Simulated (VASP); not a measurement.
A run of VASP 6.6.1:

Contents of INCAR:

```
PREC     = Accurate       # precision mode
ENCUT    = 600            # plane-wave cutoff, eV
EDIFF    = 1E-6           # SCF threshold, eV
ISMEAR   = 0              # smearing method
SIGMA    = 0.1            # smearing width, eV
LREAL    = False          # projectors in reciprocal space
LASPH    = True           # aspherical terms in the spheres
NELM     = 120            # most SCF steps
ALGO     = Normal         # electronic algorithm
ISIF     = 2              # what is computed and relaxed
LWAVE    = False          # write WAVECAR
LCHARG   = True           # write CHGCAR
GGA      = PE             # functional
LELF     = True           # ELF
LVHAR    = True         
NBANDS   = 31             # bands
GGA_COMPAT= False
```

Contents of KPOINTS:

```
Automatic mesh
0
Gamma
  4 4 4
```

File POSCAR:

```
Be3ZnTe4
1.0
    5.7812955108      0.0000000000      0.0000000000
    0.0000000000      5.7812955108      0.0000000000
    0.0000000000      0.0000000000      5.7812955108
Be Zn Te
3 1 4
Direct
    0.5000000000      0.0000000000      0.5000000000
    0.0000000000      0.5000000000      0.5000000000
    0.5000000000      0.5000000000      0.0000000000
    0.0000000000      0.0000000000      0.0000000000
    0.7393391435      0.7393391435      0.2606608565
    0.7393391435      0.2606608565      0.7393391435
    0.2606608565      0.7393391435      0.7393391435
    0.2606608565      0.2606608565      0.2606608565
```

Potentials or basis: VASP PAW PBE potentials, release 64 (Be, Zn, Te).

The run is started by

```console
$ cat potpaw_PBE.64/Be/POTCAR potpaw_PBE.64/Zn/POTCAR potpaw_PBE.64/Te/POTCAR > POTCAR
$ mpirun -np 1 vasp_std > vasp.out
```

Hardware: 1 thread of Intel Xeon 8481C, on a shared host.

Problem. Estimate the wall time of this run.

Solution. Wall time 97 s on 1 thread of Intel Xeon 8481C (shared host), peak memory 0.35 GiB. Counts: scf iterations 13, k points 10.
